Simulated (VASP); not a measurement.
Here is a VASP 6.6.1 calculation.

INCAR

```
SYSTEM = Al36O
  PREC = Accurate
  ENCUT = 520
  EDIFF = 1E-6
  ISMEAR = 1
  SIGMA = 0.1
  LREAL = Auto
  LASPH = .TRUE.
  NELM = 80
  ALGO = Normal
  ISIF = 2
  LWAVE = .FALSE.
  LCHARG = .TRUE.
  GGA = PE
  LELF = .TRUE.
  LVHAR = .TRUE.
  NBANDS = 81
```

KPOINTS

```
regular mesh
0
G
  2 2 2
  0 0 0
```

POSCAR

```
Al36O
1.0
    0.0000000000      6.0583944000      6.0583944000
    6.0583944000      0.0000000000      6.0583944000
    8.0778592000      8.0778592000      0.0000000000
Al O
36 1
Direct
   -0.0013870290     -0.0019166317      0.0006603137
   -0.0003352977     -0.0008323123      0.2495388605
   -0.0001537361     -0.0006624037      0.5014197752
   -0.0017551905     -0.0022876035      0.7523349221
   -0.0007801308      0.3351155993     -0.0000321943
   -0.0013094481      0.3341940951      0.2513186601
   -0.0019828022      0.3344112530      0.5002465673
   -0.0172654055      0.3373337783      0.7549156512
   -0.0005717526      0.6652235253      0.0017397729
   -0.0012216752      0.6672456966      0.2496586130
   -0.0023196518      0.6683312928      0.4984357337
   -0.0015885377      0.6679253529      0.7518556678
    0.3356310551     -0.0012969084     -0.0000202408
    0.3347233093     -0.0018335470      0.2513310011
    0.3349634234     -0.0025139115      0.5002571220
    0.3378253751     -0.0178155660      0.7549788213
    0.3327240824      0.3322123633      0.0030651618
    0.3322674274      0.3317164786      0.2504579020
    0.3406452158      0.3402519829      0.4847252952
    0.3391712396      0.3386409441      0.7545111975
    0.3332083221      0.6642182625      0.0021933896
    0.3355280324      0.6680338092      0.2470663943
    0.3355640753      0.6664538459      0.4991872579
    0.3340752159      0.6659473671      0.7501311459
    0.6657494519     -0.0010951319      0.0017382487
    0.6677877866     -0.0017624510      0.2496495174
    0.6688052564     -0.0028037733      0.4984369451
    0.6684490327     -0.0021264969      0.7518558725
    0.6647711177      0.3327016726      0.0021641609
    0.6685210690      0.3349941791      0.2470895013
    0.6669594782      0.3350328834      0.4991892483
    0.6664606329      0.3335433502      0.7501317933
    0.6661631535      0.6656434338      0.0007726575
    0.6667685949      0.6662187650      0.2502594869
    0.6666778953      0.6661388508      0.5001351992
    0.6668859884      0.6663864203      0.7497747304
    0.2508734341      0.2503150844      0.6860367863
```

Potentials or basis: VASP PAW PBE potentials, release 64 (Al, O).

Command:

```bash
$ cat potpaw_PBE.64/Al/POTCAR potpaw_PBE.64/O/POTCAR > POTCAR
$ mpirun -np 1 vasp_std > vasp.out
```

(1) Estimate the largest force.

(2) Estimate the band gap on the k mesh.

(3) Estimate the pressure.

Results:

(1) 0.018 eV/Å.

(2) zero (bands 57 and 58 overlap by 0.77 eV).

(3) 1.4 GPa.

Caveat: the k points lie up to 0.45 Å⁻¹ apart, too coarse for converged energies and pressures of a metal.

Timing: the PBE single point behind this (37 atoms in its input) took 16 min of wall time on one MPI rank of Intel Xeon 6975P-C (Granite Rapids). The host was shared with other jobs.
